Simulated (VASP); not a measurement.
Here is a VASP 6.6.1 calculation.

INCAR

```
SYSTEM = MgPb2N2
  PREC = Accurate
  ENCUT = 520
  EDIFF = 1E-6
  ISMEAR = 0
  SIGMA = 0.05
  LREAL = .FALSE.
  LASPH = .TRUE.
  NELM = 100
  ALGO = Normal
  ISIF = 2
  LWAVE = .FALSE.
  LCHARG = .FALSE.
  GGA = CA
  NBANDS = 28
```

The input KPOINTS:

```
regular mesh
0
G
  9 9 4
  0 0 0
```

File POSCAR:

```
MgPb2N2
1.0
    3.3917442120      0.0000000000      0.0000000000
   -1.6958721060      2.9373366507     -0.0881200995
    0.0000000000     -0.2770488009      9.2349600287
Mg Pb N
1 2 2
Direct
    0.0000000000      0.0000000000      0.0000000000
    0.6666666667      0.3333333333      0.2865500000
    0.3333333333      0.6666666667      0.7134500000
    0.6666666667      0.3333333333      0.8618210000
    0.3333333333      0.6666666667      0.1381790000
```

Potentials or basis: VASP PAW LDA potentials, release 64 (Mg, Pb_d, N).

Run with:

```sh
$ cat potpaw_LDA.64/Mg/POTCAR potpaw_LDA.64/Pb_d/POTCAR potpaw_LDA.64/N/POTCAR > POTCAR
$ mpirun -np 1 vasp_std > vasp.out
```

(1) Estimate the band gap on the k mesh.

(2) Estimate the pressure.

(3) Predict the largest force.

## Answers

(1) 0.61 eV.

(2) -6.0 GPa.

(3) 0.573 eV/Å.

Caveat: the cell differs from its parent crystal (strain -0.0600 x Voigt [0, 0, 0, 1, 0, 0]); the cell stands under tension; spin-orbit coupling is left out, which moves the levels of the heavy elements.

Cost: the LDA single point behind this (5 atoms in its input) took 2.4 min (wall time) on one MPI rank of AMD EPYC 9R45 (Zen 5). The host was shared, so the time is rough.
